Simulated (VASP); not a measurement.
Wanted: the native input for a VASP 6.6.1 run.

```
Task                    : single point
Functional              : LDA
Potentials or basis     : VASP PAW LDA potentials, release 64 (Ge_d, Pt)
Cutoff                  : 520 eV
k mesh                  : 6 × 10 × 6
Occupations             : gaussian, width 0.1 eV
Spin                    : no spin polarisation
Dipole correction       : no
k mesh for the DOS      : 9 × 15 × 9
Occupations for the DOS : tetrahedron
Further INCAR settings  : ALGO = Fast; EDIFF = 1e-07
```

Crystal: GePt.

```
Ge Pt
1.0
     5.82882    0.00000    0.00000
     0.00000    3.74384    0.00000
     0.00000    0.00000    6.18917
Ge Pt
4 4
Direct
  0.18671 0.25000 0.58748
  0.31329 0.75000 0.08748
  0.68671 0.25000 0.91252
  0.81329 0.75000 0.41252
  0.99813 0.25000 0.19298
  0.50187 0.75000 0.69298
  0.49813 0.25000 0.30702
  0.00187 0.75000 0.80702
```

One way to write it, as run:

POSCAR

```
GePt
1.0
    5.8288205688      0.0000000000      0.0000000000
    0.0000000000      3.7438353985      0.0000000000
    0.0000000000      0.0000000000      6.1891711211
Ge Pt
4 4
Direct
    0.1867147560      0.2500000000      0.5874792853
    0.3132852440      0.7500000000      0.0874792853
    0.6867147560      0.2500000000      0.9125207147
    0.8132852440      0.7500000000      0.4125207147
    0.9981257959      0.2500000000      0.1929797640
    0.5018742041      0.7500000000      0.6929797640
    0.4981257959      0.2500000000      0.3070202360
    0.0018742041      0.7500000000      0.8070202360
```

INCAR.step1

```
PREC = Accurate ; ENCUT = 520
EDIFF = 1E-7 ; ISMEAR = 0
SIGMA = 0.1 ; LREAL = False
LASPH = True ; NELM = 100
ALGO = Fast ; ISIF = 2
LWAVE = False ; LCHARG = True
LMAXMIX = 4 ; GGA = CA
NBANDS = 58
```

KPOINTS.step1

```
regular mesh
0
Gamma
  6 10 6
```

INCAR.step2

```
PREC = Accurate ; ENCUT = 520
EDIFF = 1E-7 ; ISMEAR = -5
SIGMA = 0.1 ; LREAL = False
LASPH = True ; NELM = 100
ALGO = Fast ; ISIF = 2
LWAVE = False ; LCHARG = False
LMAXMIX = 4 ; GGA = CA
LORBIT = 10 ; NEDOS = 1001
ICHARG = 11
```

KPOINTS.step2

```
regular mesh
0
Gamma
  9 15 9
```

Potentials or basis: VASP PAW LDA potentials, release 64 (Ge_d, Pt).

Launch:

```bash
$ cat potpaw_LDA.64/Ge_d/POTCAR potpaw_LDA.64/Pt/POTCAR > POTCAR
$ cp INCAR.step1 INCAR
$ cp KPOINTS.step1 KPOINTS
$ mpirun -np 1 vasp_std > vasp.out
$ cp INCAR.step2 INCAR
$ cp KPOINTS.step2 KPOINTS
$ mpirun -np 1 vasp_std > vasp.out
```

Results of the run:

* Valence electrons inside the program's atomic spheres: Ge 12.33; Pt 9.38

Wall time 42 min on 1 thread of Oxide Virtual Turin-like Processor (shared host), peak memory 1 GiB.
